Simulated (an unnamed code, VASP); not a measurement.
## Two plane-wave programs on Be

```xyz
2
Lattice="2.2237 0.0000 0.0000 -1.1119 1.9258 0.0000 0.0000 0.0000 3.4736" Properties=species:S:1:pos:R:3 pbc="T T T"
Be    0.0000    1.2839    0.8684
Be    1.1119    0.6419    2.6052
```

Alike in both runs: task relaxation of cell and atoms; functional PBE; dispersion D3(BJ); k mesh 21 × 21 × 12; occupations gaussian, width 0.1 eV; no spin polarisation.

|  | VASP | unnamed code |
| --- | --- | --- |
| version | VASP 6.6.1 | unnamed code |
| potentials or method | VASP PAW PBE potentials, release 64 (Be) | scalar-relativistic, plane waves, PAW |
| plane-wave cutoff (eV) | 600 | 420 |
| valence electrons in the cell | 4 | 4 |

|  | VASP | unnamed code | unnamed code less VASP |
| --- | --- | --- | --- |
| gap on the k mesh at the Fermi level, each at its own relaxed structure (eV) | none | none | - |
| relaxed volume (Å³/atom) | 7.44 | 7.43 | -0.012 |
| relaxed length of the cell vector where the two differ most in proportion (Å) | 3.502 | 3.500 | -0.0020 |

A gap of «none» marks a metal or a gap that the smearing closes.

Time and hardware:

|  | VASP | unnamed code |
| --- | --- | --- |
| wall time | not given | 5 s |
| run on | 1 core | 2 threads |
| processor | Intel Xeon Platinum 8375C (Ice Lake) | Intel Xeon Platinum 8375C (Ice Lake) |
| launch command | `mpirun -np 1 vasp_std > vasp.out` | `dft run input.yaml --threads 2 --pin off --max-ram 5120MiB --backend cpu --events-out ev --progress --plain --runs-dir out` |

Each time is that of a single run on a shared host, so it is rough. The unnamed code's time covers its whole relaxation, of 5 steps. The unnamed code was a development build.
